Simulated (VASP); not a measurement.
Crystal: HfSi3O8.

```
CELL_PARAMETERS angstrom
3.53765 0.00000 0.00000
0.00000 5.76629 0.00000
0.00000 0.00000 6.50316
ATOMIC_POSITIONS crystal
Si 0.50000 0.00000 0.59287
Si 0.00000 0.75299 0.92238
Si 0.00000 0.24701 0.92238
O 0.50000 0.78984 0.41934
O 0.00000 0.00000 0.05925
O 0.00000 0.00000 0.67546
O 0.50000 0.76592 0.83283
O 0.50000 0.21016 0.41934
O 0.00000 0.50000 0.06336
O 0.00000 0.50000 0.70126
O 0.50000 0.23408 0.83283
Hf 0.50000 0.50000 0.55869
```

* Program: VASP 6.6.1
* Task: relaxation of cell and atoms
* Functional: r2SCAN
* Potentials or basis: VASP PAW PBE potentials, release 64 (Si, O, Hf_pv)
* Cutoff: 600 eV
* k mesh: 6 × 4 × 4
* Occupations: fermi-dirac, width 0.02 eV
* Spin: no spin polarisation

At the start: pressure -7.2 GPa; volume 11.05 Å³/atom.

Q: How do energy, volume and symmetry change on relaxing?

A: Over 72 steps the energy falls by 21.4 meV/atom and the volume is 9.61 Å³/atom (-13.0 %); space group Pmm2 (No. 25, to 0.1 Å) before and after.

The path:
| step | energy change (eV) | largest force (eV/Å) | pressure (GPa) | volume (Å³) |
| --- | --- | --- | --- | --- |
| 1 | 0.0000 | 0.5860 | -7.24 | 132.66 |
| 3 | -0.0927 | 0.3584 | -0.68 | 129.23 |
| 5 | -0.1031 | 0.3520 | -0.23 | 128.56 |
| 7 | -0.1142 | 0.3212 | 0.40 | 127.28 |
| 9 | -0.1261 | 0.2677 | -0.20 | 126.66 |
| 11 | -0.1289 | 0.4134 | -0.64 | 126.17 |
| 13 | -0.1452 | 0.3579 | -0.44 | 125.09 |
| 15 | -0.1528 | 0.9138 | 1.16 | 120.30 |
| 17 | -0.1698 | 0.5185 | 0.22 | 121.97 |
| 19 | -0.1972 | 0.7818 | -0.48 | 118.28 |
| 21 | -0.2135 | 0.5296 | -0.21 | 118.05 |
| 23 | -0.2404 | 0.2805 | 0.97 | 114.84 |
| 25 | -0.2483 | 0.1783 | -0.45 | 115.43 |
| 27 | -0.2508 | 0.1374 | -0.07 | 115.29 |
| 29 | -0.2515 | 0.0924 | 0.05 | 115.21 |
| 31 | -0.2528 | 0.0521 | 0.11 | 115.13 |
| 33 | -0.2532 | 0.0979 | -0.43 | 115.24 |
| 35 | -0.2535 | 0.0645 | -0.29 | 115.20 |
| 37 | -0.2549 | 0.1219 | -0.21 | 115.07 |
| 39 | -0.2556 | 0.1223 | 0.01 | 114.93 |
| 41 | -0.2559 | 0.0855 | 0.23 | 114.82 |
| 43 | -0.2566 | 0.0616 | -0.11 | 114.97 |
| 45 | -0.2568 | 0.0455 | 0.09 | 114.94 |
| 47 | -0.2570 | 0.0346 | 0.04 | 114.98 |
| 49 | -0.2571 | 0.0235 | 0.03 | 115.00 |
| 51 | -0.2571 | 0.0141 | 0.01 | 115.04 |
| 53 | -0.2571 | 0.0418 | 0.00 | 115.10 |
| 55 | -0.2572 | 0.0241 | 0.01 | 115.10 |
| 57 | -0.2572 | 0.0276 | -0.01 | 115.15 |
| 59 | -0.2572 | 0.0456 | 0.10 | 115.25 |
| 61 | -0.2573 | 0.0157 | 0.02 | 115.26 |
| 63 | -0.2573 | 0.0187 | -0.04 | 115.30 |
| 65 | -0.2574 | 0.0132 | 0.00 | 115.31 |
| 67 | -0.2574 | 0.0146 | 0.01 | 115.33 |
| 69 | -0.2574 | 0.0052 | 0.02 | 115.33 |
| 71 | -0.2574 | 0.0065 | 0.01 | 115.33 |
| 72 | -0.2574 | 0.0040 | 0.00 | 115.35 |

Final structure:
```
Si O Hf
1.0
     3.43640    0.00000    0.00000
     0.00000    5.82605    0.00000
     0.00000    0.00000    5.76142
Si O Hf
3 8 1
Direct
  0.50000 0.00000 0.57010
  0.00000 0.75196 0.94530
  0.00000 0.24804 0.94530
  0.50000 0.79001 0.38321
  0.00000 0.00000 0.08559
  0.00000 0.00000 0.66049
  0.50000 0.76174 0.84468
  0.50000 0.20999 0.38321
  0.00000 0.50000 0.10855
  0.00000 0.50000 0.70034
  0.50000 0.23826 0.84468
  0.50000 0.50000 0.52856
```

Caveat: the PAW data sets were made with another functional, which shifts forces and pressure a little.

The r2SCAN cell relaxation behind this (12 atoms in its input) took 1.7 h on 4 MPI ranks of AMD EPYC 9R45 (Zen 5). The command was `mpirun -np 4 vasp_std > vasp.out`. The host was shared with other jobs.
